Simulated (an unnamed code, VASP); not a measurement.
# Cd3H2: VASP beside the unnamed code

The input INCAR:

```
ALGO     = Normal         # electronic algorithm
EDIFF    = 1E-6           # SCF threshold, eV
ENCUT    = 520            # plane-wave cutoff, eV
GGA      = PE             # functional
ISIF     = 2              # what is computed and relaxed
ISMEAR   = 0              # smearing method
LASPH    = T              # aspherical terms in the spheres
LCHARG   = F              # write CHGCAR
LREAL    = F              # projectors in reciprocal space
LWAVE    = F              # write WAVECAR
NBANDS   = 27             # bands
NELM     = 60             # most SCF steps
PREC     = Accurate       # precision mode
SIGMA    = 0.1            # smearing width, eV
```

Contents of KPOINTS:

```
k-points
0
Gamma
  6 6 4
```

File POSCAR:

```
Cd3H2
1.0
    3.9311511943      0.0000000000      0.0000000000
   -1.9655755972      3.4044768004      0.0000000000
    0.0000000000      0.0000000000      6.1162326957
Cd H
3 2
Direct
    0.0000000000      0.0000000000      0.0000000000
    0.3333333333      0.6666666667      0.6450000000
    0.6666666667      0.3333333333      0.3550000000
    0.3333333333      0.6666666667      0.2450000000
    0.6666666667      0.3333333333      0.7550000000
```

Input for the unnamed code:

```yaml
crystal:
  lattice:
    - [3.9311511943, 0.0, 0.0]
    - [-1.9655755972, 3.4044768004, 0.0]
    - [0.0, 0.0, 6.1162326957]
  atoms:
    - { symbol: Cd, position: [0.0, 0.0, 0.0] }
    - { symbol: Cd, position: [0.3333333333, 0.6666666667, 0.645] }
    - { symbol: Cd, position: [0.6666666667, 0.3333333333, 0.355] }
    - { symbol: H, position: [0.3333333333, 0.6666666667, 0.245] }
    - { symbol: H, position: [0.6666666667, 0.3333333333, 0.755] }
basis:
  ecutwfc: 420
kpoints:
  mp_grid: { grid: [6, 6, 4] }
hamiltonian:
  xc: pbe
scf:
  occupations: { method: gaussian, width: 0.1 }
  lower_state_search: "off"
output:
  forces: true
  stress: true
  eigenvalues: true
```

Alike in both runs: task single point; functional PBE; k mesh 6 × 6 × 4; occupations gaussian, width 0.1 eV; no spin polarisation.

|  | VASP | unnamed code |
| --- | --- | --- |
| version | VASP 6.6.1 | unnamed code |
| potentials or method | VASP PAW PBE potentials, release 64 (Cd, H) | scalar-relativistic, plane waves, PAW |
| plane-wave cutoff (eV) | 520 | 420 |
| valence electrons in the cell | 38 | 62 |

```csv
,VASP,unnamed code,unnamed code less VASP
gap on the k mesh at the Fermi level (eV),none,none,-
pressure (GPa),1.5,1.2,-0.24
"traceless stress, the component that is largest in VASP (GPa)",0.97,0.93,-0.037
rms of the force components (eV/Å),0.330,0.324,-0.0060
```

Atom by atom the forces differ by 0.007 eV/Å (rms over components). A gap of «none» marks a metal or a gap that the smearing closes. With one functional, cell and mesh, what is left measures potentials, basis and numerics. VASP's potentials hold 38 valence electrons a cell and the unnamed code's 62, so a difference there can come from the potentials and not from the codes.

Cost of the runs:

|  | VASP | unnamed code |
| --- | --- | --- |
| wall time | not given | 3.1 s |
| run on | 1 core | 1 thread |
| processor | Intel Xeon Platinum 8259CL (Skylake/Cascade Lake) | Arm Neoverse V2 |
| launch command | `mpirun -np 1 vasp_std > vasp.out` | `dft run input.yaml --threads 1 --pin off --max-ram 2560MiB --backend cpu --events-out ev --progress --plain --runs-dir out` |

Each time is that of a single run on a shared host, so it is rough. A time includes anything else that the run computed. The unnamed code was a development build.
